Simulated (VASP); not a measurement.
Input of a VASP 6.6.1 run:

The input INCAR:

```
  ALGO = Normal
  EDIFF = 1E-6
  EDIFFG = -0.005
  ENCUT = 600
  GGA = CA
  IBRION = 2
  ISIF = 3
  ISMEAR = -1
  LASPH = True
  LCHARG = False
  LREAL = False
  LWAVE = False
  NELM = 80
  NSW = 60
  PREC = Accurate
  PSTRESS = 270.0
  SIGMA = 0.1
```

File KPOINTS:

```
k-points
0
Gamma
  11 11 3
```

POSCAR

```
Sn
1.0
    3.0424407923      0.0000000000      0.0000000000
   -1.5212203961      2.6348310156      0.0000000000
    0.0000000000      0.0000000000      9.8879325749
Sn
4
Direct
    0.0000000000      0.0000000000      0.0000000000
    0.0000000000      0.0000000000      0.5000000000
    0.3333333333      0.6666666667      0.2500000000
    0.6666666667      0.3333333333      0.7500000000
```

Potentials or basis: VASP PAW LDA potentials, release 64 (Sn_d).

The run is started by

```console
$ cat potpaw_LDA.64/Sn_d/POTCAR > POTCAR
$ mpirun -np 1 vasp_std > vasp.out
```

(1) Estimate the space group after relaxing (to 0.1 Å).

(2) What does it give for the band gap on the k mesh?

(3) Predict the relaxed cell.

(4) Estimate the relaxed volume.

## Answers

(1) P6_3/mmc (No. 194).

(2) zero (bands 28 and 29 overlap by 10.24 eV).

(3) a = 3.041 Å, b = 3.041 Å, c = 9.995 Å, α = 90.00°, β = 90.00°, γ = 120.00°.

(4) 20.01 Å³/atom.

Caveat: the cell is relaxed towards a set pressure, so the run minimises the enthalpy, not the energy; spin-orbit coupling is left out, which moves the levels of the heavy elements.

Timing: the LDA cell relaxation behind this (4 atoms in its input) took 94 s of wall time on one MPI rank of Intel Xeon 6975P-C (Granite Rapids). The host was shared with other jobs, which can slow a run.
